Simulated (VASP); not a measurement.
# PW (Pnma) in VASP: single point with LDA

Aim: the single point of PW with LDA.

Program: VASP 6.6.1. These are calculated values, not measurements. Logs are shortened: lines on timing, memory, paths and dates and some standing lists are left out, and cuts for length are marked.

## Step 1: The cell of the first run

It takes space group Pnma (No. 62, orthorhombic). Conventional cell: a = 5.670 Å, b = 3.206 Å, c = 6.196 Å, α = 90.00°, β = 90.00°, γ = 90.00°. Within 3.3 Å of P (site symmetry m) lie 6 W at 2.44 to 2.52 Å and 4 P at 2.74 to 3.21 Å. Within 3.3 Å of W (site symmetry m) lie 6 P at 2.44 to 2.52 Å and 6 W at 2.84 to 3.21 Å.

## Step 2: Single point, LDA

Contents of INCAR:

```
PREC = Accurate
ENCUT = 500
EDIFF = 1E-6
ISMEAR = -1
SIGMA = 0.15
LREAL = F
LASPH = T
NELM = 120
ALGO = Normal
ISIF = 2
LWAVE = F
LCHARG = F
GGA = CA
NBANDS = 48
GGA_COMPAT = F
```

Contents of KPOINTS:

```
regular mesh
0
Gamma
  6 12 6
```

Contents of POSCAR:

```
PW
1.0
    5.6698829736      0.0000000000      0.0000000000
    0.0000000000      3.2061926339      0.0000000000
    0.0000000000      0.0000000000      6.1961244072
P W
4 4
Direct
    0.8167926187      0.7500000000      0.5648615646
    0.1832073813      0.2500000000      0.4351384354
    0.6832073813      0.2500000000      0.0648615646
    0.3167926187      0.7500000000      0.9351384354
   -0.0127469514      0.7500000000      0.1888639698
    0.0127469514      0.2500000000      0.8111360302
    0.5127469514      0.2500000000      0.6888639698
    0.4872530486      0.7500000000      0.3111360302
```

Potentials or basis: VASP PAW LDA potentials, release 64 (P, W_sv).

The run is started by

```console
$ cat potpaw_LDA.64/P/POTCAR potpaw_LDA.64/W_sv/POTCAR > POTCAR
$ mpirun -np 1 vasp_std > vasp.out
```

OUTCAR:

```text
PREC = Accurate
   ENCUT = 500
   EDIFF = 1E-6
   ISMEAR = -1
   LREAL = F
   LASPH = T
   NELM = 120
   ISIF = 2
   GGA = CA

 ion  position               nearest neighbor table
   1  0.817  0.750  0.565-   8 2.44   7 2.48   7 2.48   6 2.48   6 2.48   5 2.52   2 2.74   2 2.74

   2  0.183  0.250  0.435-   7 2.44   8 2.48   8 2.48   5 2.48   5 2.48   6 2.52   1 2.74   1 2.74

   3  0.683  0.250  0.065-   6 2.44   5 2.48   5 2.48   8 2.48   8 2.48   7 2.52   4 2.74   4 2.74

   4  0.317  0.750  0.935-   5 2.44   6 2.48   6 2.48   7 2.48   7 2.48   8 2.52   3 2.74   3 2.74

   5  0.987  0.750  0.189-   4 2.44   3 2.48   3 2.48   2 2.48   2 2.48   1 2.52   6 2.84   6 2.84
                             8 2.93   8 2.93
   6  0.013  0.250  0.811-   3 2.44   4 2.48   4 2.48   1 2.48   1 2.48   2 2.52   5 2.84   5 2.84
                             7 2.93   7 2.93
   7  0.513  0.250  0.689-   2 2.44   1 2.48   1 2.48   4 2.48   4 2.48   3 2.52   8 2.84   8 2.84
                             6 2.93   6 2.93
   8  0.487  0.750  0.311-   1 2.44   2 2.48   2 2.48   3 2.48   3 2.48   4 2.52   7 2.84   7 2.84
                             5 2.93   5 2.93

  LATTYP: Found a simple orthorhombic cell.
 ALAT       =     3.2061926339
 B/A-ratio  =     1.7684161936
 C/A-ratio  =     1.9325490121

  Lattice vectors:

 A1 = (   0.0000000000,  -3.2061926339,   0.0000000000)
 A2 = (   5.6698829736,   0.0000000000,   0.0000000000)
 A3 = (   0.0000000000,   0.0000000000,   6.1961244072)

Analysis of symmetry for initial positions (statically):
=====================================================================
 Subroutine PRICEL returns:
 Original cell was already a primitive cell.

 Routine SETGRP: Setting up the symmetry group for a
 simple orthorhombic supercell.

 Subroutine GETGRP returns: Found  8 space group operations
 (whereof  2 operations were pure point group operations)
 out of a pool of  8 trial point group operations.

The static configuration has the point symmetry S_2 .
 The point group associated with its full space group is D_2h.

Analysis of symmetry for dynamics (positions and initial velocities):
=====================================================================
 Subroutine PRICEL returns:
 Original cell was already a primitive cell.

 Routine SETGRP: Setting up the symmetry group for a
 simple orthorhombic supercell.

 Subroutine GETGRP returns: Found  8 space group operations
 (whereof  2 operations were pure point group operations)
 out of a pool of  8 trial point group operations.

The dynamic configuration has the point symmetry S_2 .
 The point group associated with its full space group is D_2h.

 Subroutine INISYM returns: Found  8 space group operations
 (whereof  2 operations are pure point group operations),
 and found     1 'primitive' translations

----------------------------------------------------------------------------------------

                                     Primitive cell

  volume of cell :     112.6377

  direct lattice vectors                    reciprocal lattice vectors
     5.669882974  0.000000000  0.000000000     0.176370483  0.000000000  0.000000000
     0.000000000  3.206192634  0.000000000     0.000000000  0.311896419  0.000000000
     0.000000000  0.000000000  6.196124407     0.000000000  0.000000000  0.161391208

  length of vectors
     5.669882974  3.206192634  6.196124407     0.176370483  0.311896419  0.161391208

  position of ions in fractional coordinates (direct lattice)
     0.816792619  0.750000000  0.564861565
     0.183207381  0.250000000  0.435138435
     0.683207381  0.250000000  0.064861565
     0.316792619  0.750000000  0.935138435
     0.987253049  0.750000000  0.188863970
     0.012746951  0.250000000  0.811136030
     0.512746951  0.250000000  0.688863970
     0.487253049  0.750000000  0.311136030

  ion indices of the primitive-cell ions
   primitive index   ion index
                 1           1
                 2           2
                 3           3
                 4           4
                 5           5
                 6           6
                 7           7
                 8           8

----------------------------------------------------------------------------------------

 KPOINTS: regular mesh

Automatic generation of k-mesh.
 Grid dimensions read from file:
 generate k-points for:    6   12    6

 Generating k-lattice:

  Cartesian coordinates                     Fractional coordinates (reciprocal lattice)
     0.029395081  0.000000000  0.000000000     0.166666667  0.000000000  0.000000000
     0.000000000  0.025991368  0.000000000     0.000000000  0.083333333  0.000000000
     0.000000000  0.000000000  0.026898535     0.000000000  0.000000000  0.166666667

  Length of vectors
     0.029395081  0.025991368  0.026898535

  Shift w.r.t. Gamma in fractional coordinates (k-lattice)
     0.000000000  0.000000000  0.000000000

 Subroutine IBZKPT returns following result:
 ===========================================

 Found    112 irreducible k-points:

 Following reciprocal coordinates:
            Coordinates               Weight
  0.000000  0.000000  0.000000      1.000000
  0.166667  0.000000  0.000000      2.000000
  0.333333  0.000000  0.000000      2.000000
  0.500000  0.000000  0.000000      1.000000
  0.000000  0.083333  0.000000      2.000000
  0.166667  0.083333  0.000000      4.000000
[... 16 lines left out ...]
  0.333333  0.416667  0.000000      4.000000
  0.500000  0.416667  0.000000      2.000000
 [... further k-points ...]
   k-points           NKPTS =    112   k-points in BZ     NKDIM =    112   number of bands    NBANDS=     48
   number of dos      NEDOS =    301   number of ions     NIONS =      8
   total plane-waves  NPLWV =  48384
   dimension x,y,z NGX =    42 NGY =   24 NGZ =   48
   dimension x,y,z NGXF=    84 NGYF=   48 NGZF=   96
   ions per type =               4   4
   NGX,Y,Z   is equivalent  to a cutoff of  12.31, 12.44, 12.88 a.u.
   NGXF,Y,Z  is equivalent  to a cutoff of  24.63, 24.89, 25.76 a.u.
 SYSTEM =  unknown system
   PREC   = accura    normal or accurate (medium, high low for compatibility)
   ISTART =      0    job   : 0-new  1-cont  2-samecut
   ICHARG =      2    charge: 1-file 2-atom 10-const
   ISPIN  =      1    spin polarized calculation?
   LNONCOLLINEAR =      F non collinear calculations
   LSORBIT =      F    spin-orbit coupling
   LASPH  =      T    aspherical Exc in radial PAW
   ENCUT  =  500.0 eV  36.75 Ry    6.06 a.u.  10.34  5.85 11.30*2*pi/ulx,y,z
   NELM   =    120;   NELMIN=  2; NELMDL= -5     # of ELM steps
   EDIFF  = 0.1E-05   stopping-criterion for ELM
   LREAL  =      F    real-space projection
   EDIFFG = 0.1E-04   stopping-criterion for IOM
   NSW    =      0    number of steps for IOM
   IBRION =     -1    ionic relax: 0-MD 1-quasi-New 2-CG
   NFREE  =      0    steps in history (QN), initial steepest desc. (CG)
   ISIF   =      2    stress and relaxation
   ISYM   =      2    0-nonsym 1-usesym 2-fastsym
   POTIM  = 0.5000    time-step for ionic-motion
   TEBEG  =    0.0;   TEEND  =   0.0 temperature during run
   PSTRESS=    0.0 pullay stress
   NELECT =      76.0000    total number of electrons
   NUPDOWN=      -1.0000    fix difference up-down
   EMIN   =  10.00;   EMAX   =-10.00  energy-range for DOS
   EFERMI =   0.00;   METHOD = LEGACY
   ISMEAR =    -1;   SIGMA  =   0.15  broadening in eV -4-tet -1-fermi 0-gaus
   EFERMI_NEDOS =   21; number of points for ismear=-14 and -15
   IALGO  =     38    algorithm
   IMIX   =      4    mixing-type and parameters
     AMIX     =   0.40;   BMIX     =  1.00
     AMIX_MAG =   1.60;   BMIX_MAG =  1.00
  volume/ion in A,a.u.               =      14.08        95.01
  Fermi-wavevector in a.u.,A,eV,Ry     =   1.435880  2.713419 28.051822  2.061751
  Thomas-Fermi vector in A             =   2.555130
   LORBIT       =      0    0 simple, 1 ext, 2 COOP (PROOUT), +10 PAW based schemes
   GGA     = CA    functional components
   LHFCALC =     F    Hartree Fock is set to
   AEXX    =    0.0000 exact exchange contribution
   IVDW    =     0    specifies the selected vdW correction
   LEPSILON=     F    determine dielectric tensor
   LRPA    =     F    only Hartree local field effects (RPA)
 non-spin polarized calculation
  energy-cutoff  :      500.00
  volume of cell :      112.64
 maximum number of plane-waves:      2888
 NGX is ok and might be reduce to    42

 number of electron      75.9999998 magnetization

 Free energy of the ion-electron system (eV)
  ---------------------------------------------------
  ext. energy  EPLUGINS =         0.00000000
  ---------------------------------------------------
  free energy    TOTEN  =       -84.59229986 eV

  energy without entropy =      -84.31874940  energy(sigma->0) =      -84.45552463

 E-fermi :  11.7089     XC(G=0): -13.0281

 val. band max:       11.7022635724   @ k =   0.0000   0.2500   0.1667
 cond. band min:      11.7121617188   @ k =   0.1667   0.1667   0.0000
 fundamental gap:      0.0098981464
 Fermi energy:        11.7088683214

 k-point     1 :       0.0000    0.0000    0.0000
  band No.  band energies     occupation
      1     -62.0756      2.00000
      2     -62.0487      2.00000
      3     -62.0358      2.00000
      4     -62.0091      2.00000
      5     -26.9529      2.00000
      6     -26.8820      2.00000
[... 40 lines left out ...]
     47      15.2394      0.00000
     48      15.3103      0.00000

 k-point     2 :       0.1667    0.0000    0.0000
  band No.  band energies     occupation
      1     -62.0738      2.00000
      2     -62.0505      2.00000
      3     -62.0340      2.00000
      4     -62.0109      2.00000
      5     -26.9366      2.00000
      6     -26.8581      2.00000
[... 40 lines left out ...]
     47      15.2939      0.00000
     48      15.3937      0.00000

 k-point     3 :       0.3333    0.0000    0.0000
  band No.  band energies     occupation
      1     -62.0689      2.00000
      2     -62.0554      2.00000
      3     -62.0291      2.00000
      4     -62.0158      2.00000
      5     -26.9016      2.00000
      6     -26.8380      2.00000
[... 40 lines left out ...]
     47      15.2553      0.00000
     48      15.3256      0.00000

 k-point     4 :       0.5000    0.0000    0.0000
  band No.  band energies     occupation
      1     -62.0622      2.00000
      2     -62.0622      2.00000
      3     -62.0224      2.00000
      4     -62.0224      2.00000
      5     -26.8669      2.00000
      6     -26.8669      2.00000
[... 958 lines left out ...]
     47      15.7818      0.00000
     48      15.8467      0.00000

 k-point    23 :       0.3333    0.4167    0.0000
  band No.  band energies     occupation
      1     -62.0467      2.00000
      2     -62.0364      2.00000
      3     -62.0334      2.00000
      4     -62.0232      2.00000
      5     -26.8448      2.00000
      6     -26.8367      2.00000
[... 40 lines left out ...]
     47      15.3551      0.00000
     48      15.6746      0.00000

 k-point    24 :       0.5000    0.4167    0.0000
  band No.  band energies     occupation
      1     -62.0401      2.00000
      2     -62.0401      2.00000
      3     -62.0298      2.00000
      4     -62.0298      2.00000
      5     -26.8371      2.00000
      6     -26.8371      2.00000
[... 40 lines left out ...]
     47      15.2843      0.00000
     48      15.2843      0.00000

 [... further k-points ...]

------------------------ aborting loop because EDIFF is reached ----------------------------------------

  FORCE on cell =-STRESS in cart. coord.  units (eV):
  Direction    XX          YY          ZZ          XY          YZ          ZX
  --------------------------------------------------------------------------------------
  -------------------------------------------------------------------------------------
  Total        0.7362604      0.6153739      0.7575343     -0.0000000      0.0000000      0.0000000
  in kB       10.4726879      8.7531789     10.7752916     -0.0000000      0.0000000      0.0000000
  external PRESSURE =      10.0003861 kB  Pullay stress =       0.0000000 kB

 VOLUME and BASIS-vectors are now :
 -----------------------------------------------------------------------------
  energy-cutoff  :      500.00
  volume of cell :      112.64
      direct lattice vectors                 reciprocal lattice vectors
     5.669882974  0.000000000  0.000000000     0.176370483  0.000000000  0.000000000
     0.000000000  3.206192634  0.000000000     0.000000000  0.311896419  0.000000000
     0.000000000  0.000000000  6.196124407     0.000000000  0.000000000  0.161391208

 POSITION                                       TOTAL-FORCE (eV/Angst)
 -----------------------------------------------------------------------------------
      4.63112      2.40464      3.49995         0.022075     -0.000000     -0.007297
      1.03876      0.80155      2.69617        -0.022075     -0.000000      0.007297
      3.87371      0.80155      0.40189        -0.022075     -0.000000     -0.007297
      1.79618      2.40464      5.79423         0.022075     -0.000000      0.007297
      5.59761      2.40464      1.17022        -0.002459     -0.000000      0.020736
      0.07227      0.80155      5.02590         0.002459     -0.000000     -0.020736
      2.90722      0.80155      4.26829         0.002459     -0.000000      0.020736
      2.76267      2.40464      1.92784        -0.002459      0.000000     -0.020736
 -----------------------------------------------------------------------------------
    total drift:                                0.000000      0.000000     -0.000000

  FREE ENERGIE OF THE ION-ELECTRON SYSTEM (eV)
  ---------------------------------------------------
  free  energy   TOTEN  =       -84.5922998580 eV

  energy  without entropy=      -84.3187494005  energy(sigma->0) =      -84.45552463
```

Run time: 7.4 min. Hardware: 1 thread of Oxide Virtual Turin-like, shared host; peak memory 0.44 GiB.

Results:

| Item | Value |
| --- | --- |
| Free energy | -84.5923 eV |
| Pressure | 1.0 GPa |
| Largest force | 0.023 eV/Å |
| Band gap on the k mesh | zero (bands 38 and 39 overlap by 1.50 eV) |

Forces in eV/Å, atoms in the order of the input:
```
P    0.022  0.000 -0.007
P   -0.022  0.000  0.007
P   -0.022  0.000 -0.007
P    0.022  0.000  0.007
W   -0.002  0.000  0.021
W    0.002  0.000 -0.021
W    0.002  0.000  0.021
W   -0.002  0.000 -0.021
```

Stress tensor (GPa, compression positive):
```
1.05 0.00 0.00
0.00 0.88 0.00
0.00 0.00 1.08
```

Levels at points of the mesh, in eV from the Fermi level:
| k point | band 34 | band 35 | band 36 | band 37 | band 38 | band 39 | band 40 | band 41 | band 42 | band 43 |
| --- | --- | --- | --- | --- | --- | --- | --- | --- | --- | --- |
| (0.00, 0.00, 0.00) | -1.35 | -1.13 | -0.92 | -0.91 | -0.75 | -0.49 | 0.57 | 0.94 | 1.23 | 1.41 |
| (0.50, 0.00, 0.00) | -2.73 | -1.35 | -1.35 | -0.51 | -0.51 | 0.58 | 0.58 | 1.39 | 1.39 | 1.78 |
| (0.00, 0.50, 0.00) | -2.58 | -2.57 | -2.57 | -0.35 | -0.35 | -0.03 | -0.03 | 2.21 | 2.21 | 2.80 |
| (0.50, 0.50, 0.00) | -2.58 | -2.58 | -2.58 | 1.01 | 1.01 | 1.01 | 1.01 | 2.47 | 2.47 | 2.47 |
| (0.00, 0.00, 0.50) | -2.22 | -1.78 | -1.78 | -1.40 | -1.40 | 0.08 | 0.08 | 1.02 | 1.02 | 2.61 |
| (0.50, 0.00, 0.50) | -2.84 | -1.57 | -1.57 | -0.79 | -0.79 | 0.43 | 0.43 | 0.76 | 0.76 | 2.28 |
| (0.00, 0.50, 0.50) | -2.70 | -1.85 | -1.85 | -0.47 | -0.47 | 0.55 | 0.55 | 2.34 | 2.34 | 2.49 |
| (0.50, 0.50, 0.50) | -2.13 | -2.13 | -2.13 | 0.40 | 0.40 | 0.40 | 0.40 | 2.27 | 2.27 | 2.27 |

Caveat: spin-orbit coupling is left out, which moves the levels of the heavy elements.
